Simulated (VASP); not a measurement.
# AlCr2F4 (Fd-3m) in VASP: single point with PBEsol

Aim: the single point of AlCr2F4 with PBEsol.

Program: VASP 6.6.1. These are calculated values, not measurements. Logs are shortened: lines on timing, memory, paths and dates and some standing lists are left out, and cuts for length are marked.

## (1) The cell of the first run

Symmetry: Fd-3m, No. 227, cubic system. Conventional cell: a = 8.630 Å, b = 8.630 Å, c = 8.630 Å, α = 90.00°, β = 90.00°, γ = 90.00°. Within 2.5 Å of Al (site symmetry -43m) lie 4 F at 1.88 Å. Within 2.8 Å of Cr (site symmetry -3m) lie 6 F at 2.15 Å. F (site symmetry 3m) has 1 Al at 1.88 Å and 3 Cr at 2.15 Å within 2.5 Å.

## (2) Single point, PBEsol

Contents of INCAR:

```
SYSTEM = AlCr2F4
PREC = Accurate
ENCUT = 520
EDIFF = 1E-7
ISMEAR = 1
SIGMA = 0.1024
LREAL = .FALSE.
LASPH = .TRUE.
NELM = 100
ALGO = Fast
ISIF = 2
LWAVE = .FALSE.
LCHARG = .FALSE.
GGA = PS
NBANDS = 68
```

Contents of KPOINTS:

```
regular mesh
0
G
  7 7 7
  0 0 0
```

Contents of POSCAR:

```
AlCr2F4
1.0
    0.0000000000      4.3149627500      4.3149627500
    4.3149627500      0.0000000000      4.3149627500
    4.3149627500      4.3149627500      0.0000000000
Al Cr F
2 4 8
Direct
    0.0000000000      0.0000000000      0.0000000000
    0.2500000000      0.2500000000      0.2500000000
    0.6250000000      0.6250000000      0.6250000000
    0.1250000000      0.6250000000      0.6250000000
    0.6250000000      0.6250000000      0.1250000000
    0.6250000000      0.1250000000      0.6250000000
    0.3760000000      0.3760000000      0.3760000000
    0.3780000000      0.8740000000      0.8740000000
    0.3760000000      0.3760000000      0.8720000000
    0.8740000000      0.3780000000      0.8740000000
    0.8720000000      0.3760000000      0.3760000000
    0.8740000000      0.8740000000      0.8740000000
    0.3760000000      0.8720000000      0.3760000000
    0.8740000000      0.8740000000      0.3780000000
```

Potentials or basis: VASP PAW PBE potentials, release 64 (Al, Cr_pv, F).

On the command line:

```sh
$ cat potpaw_PBE.64/Al/POTCAR potpaw_PBE.64/Cr_pv/POTCAR potpaw_PBE.64/F/POTCAR > POTCAR
$ mpirun -np 1 vasp_std > vasp.out
```

OUTCAR:

```text
SYSTEM = AlCr2F4
   PREC = Accurate
   ENCUT = 520
   EDIFF = 1E-7
   ISMEAR = 1
   LREAL = .FALSE.
   LASPH = .TRUE.
   NELM = 100
   ISIF = 2
   GGA = PS

 ion  position               nearest neighbor table
   1  0.000  0.000  0.000-  12 1.88  10 1.88   8 1.88  14 1.88
   2  0.250  0.250  0.250-   7 1.88   9 1.88  11 1.88  13 1.88
   3  0.625  0.625  0.625-   8 2.15  10 2.15  11 2.15  13 2.15   9 2.15  14 2.15   4 3.05   5 3.05
                             6 3.05   5 3.05   6 3.05   4 3.05
   4  0.125  0.625  0.625-   9 2.15  10 2.15  13 2.15  14 2.15   7 2.15  12 2.15   3 3.05   5 3.05
                             6 3.05   3 3.05   5 3.05   6 3.05
   5  0.625  0.625  0.125-   8 2.15  10 2.15  11 2.15  13 2.15  12 2.15   7 2.15   3 3.05   3 3.05
                             4 3.05   6 3.05   6 3.05   4 3.05
   6  0.625  0.125  0.625-   8 2.15   9 2.15  11 2.15  14 2.15  12 2.15   7 2.15   3 3.05   5 3.05
                             3 3.05   4 3.05   5 3.05   4 3.05
   7  0.376  0.376  0.376-   2 1.88   4 2.15   5 2.15   6 2.15
   8  0.378  0.874  0.874-   1 1.88   5 2.15   6 2.15   3 2.15
   9  0.376  0.376  0.872-   2 1.88   4 2.15   6 2.15   3 2.15
  10  0.874  0.378  0.874-   1 1.88   4 2.15   5 2.15   3 2.15
  11  0.872  0.376  0.376-   2 1.88   5 2.15   6 2.15   3 2.15
  12  0.874  0.874  0.874-   1 1.88   4 2.15   5 2.15   6 2.15
  13  0.376  0.872  0.376-   2 1.88   4 2.15   5 2.15   3 2.15
  14  0.874  0.874  0.378-   1 1.88   4 2.15   6 2.15   3 2.15

  LATTYP: Found a face centered cubic cell.
 ALAT       =     8.6299255000

  Lattice vectors:

 A1 = (   0.0000000000,   4.3149627500,   4.3149627500)
 A2 = (   4.3149627500,   0.0000000000,   4.3149627500)
 A3 = (   4.3149627500,   4.3149627500,   0.0000000000)

Analysis of symmetry for initial positions (statically):
=====================================================================
 Subroutine PRICEL returns:
 Original cell was already a primitive cell.

 Routine SETGRP: Setting up the symmetry group for a
 face centered cubic supercell.

 Subroutine GETGRP returns: Found 48 space group operations
 (whereof 24 operations were pure point group operations)
 out of a pool of 48 trial point group operations.

The static configuration has the point symmetry T_d .
 The point group associated with its full space group is O_h .

Analysis of symmetry for dynamics (positions and initial velocities):
=====================================================================
 Subroutine PRICEL returns:
 Original cell was already a primitive cell.

 Routine SETGRP: Setting up the symmetry group for a
 face centered cubic supercell.

 Subroutine GETGRP returns: Found 48 space group operations
 (whereof 24 operations were pure point group operations)
 out of a pool of 48 trial point group operations.

The dynamic configuration has the point symmetry T_d .
 The point group associated with its full space group is O_h .

 Subroutine INISYM returns: Found 48 space group operations
 (whereof 24 operations are pure point group operations),
 and found     1 'primitive' translations

----------------------------------------------------------------------------------------

                                     Primitive cell

  volume of cell :     160.6798

  direct lattice vectors                    reciprocal lattice vectors
     0.000000000  4.314962750  4.314962750    -0.115875855  0.115875855  0.115875855
     4.314962750  0.000000000  4.314962750     0.115875855 -0.115875855  0.115875855
     4.314962750  4.314962750  0.000000000     0.115875855  0.115875855 -0.115875855

  length of vectors
     6.102278842  6.102278842  6.102278842     0.200702869  0.200702869  0.200702869

  position of ions in fractional coordinates (direct lattice)
     0.000000000  0.000000000  0.000000000
     0.250000000  0.250000000  0.250000000
     0.625000000  0.625000000  0.625000000
     0.125000000  0.625000000  0.625000000
     0.625000000  0.625000000  0.125000000
     0.625000000  0.125000000  0.625000000
     0.376000000  0.376000000  0.376000000
     0.378000000  0.874000000  0.874000000
     0.376000000  0.376000000  0.872000000
     0.874000000  0.378000000  0.874000000
     0.872000000  0.376000000  0.376000000
     0.874000000  0.874000000  0.874000000
     0.376000000  0.872000000  0.376000000
     0.874000000  0.874000000  0.378000000

  ion indices of the primitive-cell ions
   primitive index   ion index
                 1           1
                 2           2
                 3           3
                 4           4
                 5           5
                 6           6
                 7           7
                 8           8
                 9           9
                10          10
                11          11
                12          12
                13          13
                14          14

----------------------------------------------------------------------------------------

 KPOINTS: regular mesh

Automatic generation of k-mesh.
 Grid dimensions read from file:
 generate k-points for:    7    7    7

 Generating k-lattice:

  Cartesian coordinates                     Fractional coordinates (reciprocal lattice)
    -0.016553694  0.016553694  0.016553694     0.142857143  0.000000000  0.000000000
     0.016553694 -0.016553694  0.016553694     0.000000000  0.142857143  0.000000000
     0.016553694  0.016553694 -0.016553694     0.000000000  0.000000000  0.142857143

  Length of vectors
     0.028671838  0.028671838  0.028671838

  Shift w.r.t. Gamma in fractional coordinates (k-lattice)
     0.000000000  0.000000000  0.000000000

 Subroutine IBZKPT returns following result:
 ===========================================

 Found     20 irreducible k-points:

 Following reciprocal coordinates:
            Coordinates               Weight
  0.000000  0.000000  0.000000      1.000000
  0.142857  0.000000  0.000000      8.000000
  0.285714  0.000000  0.000000      8.000000
  0.428571  0.000000  0.000000      8.000000
  0.142857  0.142857  0.000000      6.000000
  0.285714  0.142857  0.000000     24.000000
[... 12 lines left out ...]
 -0.428571  0.428571  0.142857     24.000000
 -0.285714  0.428571  0.142857     24.000000
   k-points           NKPTS =     20   k-points in BZ     NKDIM =     20   number of bands    NBANDS=     68
   number of dos      NEDOS =    301   number of ions     NIONS =     14
   total plane-waves  NPLWV = 110592
   dimension x,y,z NGX =    48 NGY =   48 NGZ =   48
   dimension x,y,z NGXF=    96 NGYF=   96 NGZF=   96
   ions per type =               2   4   8
   NGX,Y,Z   is equivalent  to a cutoff of  13.08, 13.08, 13.08 a.u.
   NGXF,Y,Z  is equivalent  to a cutoff of  26.15, 26.15, 26.15 a.u.
 SYSTEM =  AlCr2F4
   PREC   = accura    normal or accurate (medium, high low for compatibility)
   ISTART =      0    job   : 0-new  1-cont  2-samecut
   ICHARG =      2    charge: 1-file 2-atom 10-const
   ISPIN  =      1    spin polarized calculation?
   LNONCOLLINEAR =      F non collinear calculations
   LSORBIT =      F    spin-orbit coupling
   LASPH  =      T    aspherical Exc in radial PAW
   ENCUT  =  520.0 eV  38.22 Ry    6.18 a.u.  11.35 11.35 11.35*2*pi/ulx,y,z
   NELM   =    100;   NELMIN=  2; NELMDL= -5     # of ELM steps
   EDIFF  = 0.1E-06   stopping-criterion for ELM
   LREAL  =      F    real-space projection
   EDIFFG = 0.1E-05   stopping-criterion for IOM
   NSW    =      0    number of steps for IOM
   IBRION =     -1    ionic relax: 0-MD 1-quasi-New 2-CG
   NFREE  =      0    steps in history (QN), initial steepest desc. (CG)
   ISIF   =      2    stress and relaxation
   ISYM   =      2    0-nonsym 1-usesym 2-fastsym
   POTIM  = 0.5000    time-step for ionic-motion
   TEBEG  =    0.0;   TEEND  =   0.0 temperature during run
   PSTRESS=    0.0 pullay stress
   NELECT =     110.0000    total number of electrons
   NUPDOWN=      -1.0000    fix difference up-down
   EMIN   =  10.00;   EMAX   =-10.00  energy-range for DOS
   EFERMI =   0.00;   METHOD = LEGACY
   ISMEAR =     1;   SIGMA  =   0.10  broadening in eV -4-tet -1-fermi 0-gaus
   EFERMI_NEDOS =   21; number of points for ismear=-14 and -15
   IALGO  =     68    algorithm
   IMIX   =      4    mixing-type and parameters
     AMIX     =   0.40;   BMIX     =  1.00
     AMIX_MAG =   1.60;   BMIX_MAG =  1.00
  volume/ion in A,a.u.               =      11.48        77.45
  Fermi-wavevector in a.u.,A,eV,Ry     =   1.442842  2.726575 28.324501  2.081792
  Thomas-Fermi vector in A             =   2.561316
   LORBIT       =      0    0 simple, 1 ext, 2 COOP (PROOUT), +10 PAW based schemes
   GGA     = PS    functional components
   LHFCALC =     F    Hartree Fock is set to
   AEXX    =    0.0000 exact exchange contribution
   IVDW    =     0    specifies the selected vdW correction
   LEPSILON=     F    determine dielectric tensor
   LRPA    =     F    only Hartree local field effects (RPA)
 non-spin polarized calculation
 RMM-DIIS sequential band-by-band and
 Methfessel and Paxton  Order N= 1 SIGMA  =   0.10
  energy-cutoff  :      520.00
  volume of cell :      160.68
 maximum number of plane-waves:      4356
 NGX is ok and might be reduce to    48
   NGX = 23   NGY = 23   NGZ = 23

 number of electron     110.0000001 magnetization

 Free energy of the ion-electron system (eV)
  ---------------------------------------------------
  ext. energy  EPLUGINS =         0.00000000
  ---------------------------------------------------
  free energy    TOTEN  =       -75.99663471 eV

  energy without entropy =      -75.98672297  energy(sigma->0) =      -75.99333080

 E-fermi :   7.8715     XC(G=0): -11.2356

 val. band max:        7.8677575753   @ k =  -0.2857   0.4286   0.1429
 cond. band min:       7.8759649754   @ k =   0.2857   0.1429   0.0000
 fundamental gap:      0.0082074002
 Fermi energy:         7.8714994747

 k-point     1 :       0.0000    0.0000    0.0000
  band No.  band energies     occupation
      1     -35.4265      2.00000
      2     -35.3996      2.00000
      3     -35.3996      2.00000
      4     -35.3996      2.00000
      5     -35.3705      2.00000
      6     -35.3705      2.00000
[... 59 lines left out ...]
     66       8.7429     -0.00000
     67       9.9669      0.00000

 k-point     2 :       0.1429    0.0000    0.0000
  band No.  band energies     occupation
      1     -35.4215      2.00000
      2     -35.3978      2.00000
      3     -35.3969      2.00000
      4     -35.3969      2.00000
      5     -35.3697      2.00000
      6     -35.3697      2.00000
[... 59 lines left out ...]
     66       8.9501     -0.00000
     67       9.8601     -0.00000

 k-point     3 :       0.2857    0.0000    0.0000
  band No.  band energies     occupation
      1     -35.4128      2.00000
      2     -35.3907      2.00000
      3     -35.3907      2.00000
      4     -35.3879      2.00000
      5     -35.3666      2.00000
      6     -35.3665      2.00000
[... 1179 lines left out ...]
     66       9.2223     -0.00000
     67       9.3899     -0.00000

 k-point    20 :      -0.2857    0.4286    0.1429
  band No.  band energies     occupation
      1     -35.3888      2.00000
      2     -35.3803      2.00000
      3     -35.3747      2.00000
      4     -35.3745      2.00000
      5     -35.3612      2.00000
      6     -35.3564      2.00000
[... 59 lines left out ...]
     66       9.0812     -0.00000
     67       9.1354     -0.00000
 [bands above 67 left out]

------------------------ aborting loop because EDIFF is reached ----------------------------------------

  FORCE on cell =-STRESS in cart. coord.  units (eV):
  Direction    XX          YY          ZZ          XY          YZ          ZX
  --------------------------------------------------------------------------------------
  -------------------------------------------------------------------------------------
  Total        3.1559824      3.1559824      3.1559824      0.0000000      0.0000000      0.0000000
  in kB       31.4690773     31.4690773     31.4690773      0.0000000      0.0000000      0.0000000
  external PRESSURE =      31.4690773 kB  Pullay stress =       0.0000000 kB

 VOLUME and BASIS-vectors are now :
 -----------------------------------------------------------------------------
  energy-cutoff  :      520.00
  volume of cell :      160.68
      direct lattice vectors                 reciprocal lattice vectors
     0.000000000  4.314962750  4.314962750    -0.115875855  0.115875855  0.115875855
     4.314962750  0.000000000  4.314962750     0.115875855 -0.115875855  0.115875855
     4.314962750  4.314962750  0.000000000     0.115875855  0.115875855 -0.115875855

 POSITION                                       TOTAL-FORCE (eV/Angst)
 -----------------------------------------------------------------------------------
      0.00000      0.00000      0.00000         0.000000      0.000000      0.000000
      2.15748      2.15748      2.15748         0.000000      0.000000      0.000000
      5.39370      5.39370      5.39370         0.000000      0.000000      0.000000
      5.39370      3.23622      3.23622         0.000000      0.000000      0.000000
      3.23622      3.23622      5.39370         0.000000      0.000000      0.000000
      3.23622      5.39370      3.23622         0.000000      0.000000      0.000000
      3.24485      3.24485      3.24485        -0.083300     -0.083300     -0.083300
      7.54255      5.40233      5.40233         0.083300     -0.083300     -0.083300
      5.38507      5.38507      3.24485         0.083300      0.083300     -0.083300
      5.40233      7.54255      5.40233        -0.083300      0.083300     -0.083300
      3.24485      5.38507      5.38507        -0.083300      0.083300      0.083300
      7.54255      7.54255      7.54255         0.083300      0.083300      0.083300
      5.38507      3.24485      5.38507         0.083300     -0.083300      0.083300
      5.40233      5.40233      7.54255        -0.083300     -0.083300      0.083300
 -----------------------------------------------------------------------------------
    total drift:                                0.000000      0.000000      0.000000

  FREE ENERGIE OF THE ION-ELECTRON SYSTEM (eV)
  ---------------------------------------------------
  free  energy   TOTEN  =       -75.9966347094 eV

  energy  without entropy=      -75.9867229749  energy(sigma->0) =      -75.99333080
```

Run time: 11 min. Hardware: 1 thread of AMD EPYC 7R13 (Zen 3), shared host; peak memory 0.38 GiB.

What came out:

```
Free energy            : -75.9966 eV
Pressure               : 3.1 GPa
Largest force          : 0.144 eV/Å
Band gap on the k mesh : zero (bands 55 and 56 overlap by 0.50 eV)
```

Forces on the atoms (eV/Å):
```
Al   0.000  0.000  0.000
Al   0.000  0.000  0.000
Cr   0.000  0.000  0.000
Cr   0.000  0.000  0.000
Cr   0.000  0.000  0.000
Cr   0.000  0.000  0.000
F   -0.083 -0.083 -0.083
F    0.083 -0.083 -0.083
F    0.083  0.083 -0.083
F   -0.083  0.083 -0.083
F   -0.083  0.083  0.083
F    0.083  0.083  0.083
F    0.083 -0.083  0.083
F   -0.083 -0.083  0.083
```

Caveat: the cell stands under pressure; the PAW data sets were made with another functional, which shifts forces and pressure a little; the run has no spin polarisation; semilocal functionals often make such compounds metallic where correlation or magnetic order opens a gap, which also shifts bond lengths. Spin polarisation is off, so any magnetic state and its effect on volume and gap are missing.
